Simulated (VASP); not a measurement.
AlN: vibrations by perturbation theory with PBEsol

Crystal: AlN.

```
CELL_PARAMETERS angstrom
2.83599 0.00000 0.00000
-1.41800 2.45604 0.00000
0.00000 0.00000 4.85612
ATOMIC_POSITIONS crystal
Al 0.00000 0.00000 0.00000
Al 0.00000 0.00000 0.50000
N 0.33333 0.66667 0.25000
N 0.66667 0.33333 0.75000
```

- Program: VASP 6.6.1
- Task: vibrations by perturbation theory
- Functional: PBEsol
- Potentials or basis: VASP PAW PBE potentials, release 64 (Al, N)
- Cutoff: 520 eV
- k mesh: 9 × 9 × 4
- Occupations: gaussian, width 0.01 eV
- Spin: no spin polarisation
- Dipole correction: no
- Further INCAR settings: ALGO = Normal; EDIFF = 1e-08; IBRION = 8; NSW = 1

* Electronic dielectric tensor (diagonal): 5.24, 5.24, 5.42
* Born charges (mean of the diagonal): Al +2.92; N -2.92 e
* Highest phonon frequency at Γ, LO-TO splitting left out: 786 cm⁻¹

Phonon frequencies in cm⁻¹ (negative: imaginary):
```
              q point                                frequencies
(0.000, 0.000, 0.000)  0 0 0 200 200 446 466 466 474 474 712 786
```

Electronic dielectric tensor:
```
5.24 0.00 0.00
0.00 5.24 0.00
0.00 0.00 5.42
```

Born effective charge tensors (e):
atom 1, Al
```
2.91 0.00 0.00
0.00 2.91 0.00
0.00 0.00 2.96
```
atom 2, Al
```
2.91 0.00 0.00
0.00 2.91 0.00
0.00 0.00 2.96
```
atom 3, N
```
-2.91  0.00  0.00
 0.00 -2.91  0.00
 0.00  0.00 -2.96
```
atom 4, N
```
-2.91  0.00  0.00
 0.00 -2.91  0.00
 0.00  0.00 -2.96
```

Wall time 2.6 min on 1 thread of Intel(R) Xeon(R) 6975P-C (Granite Rapids) (shared host), peak memory 0.25 GiB.
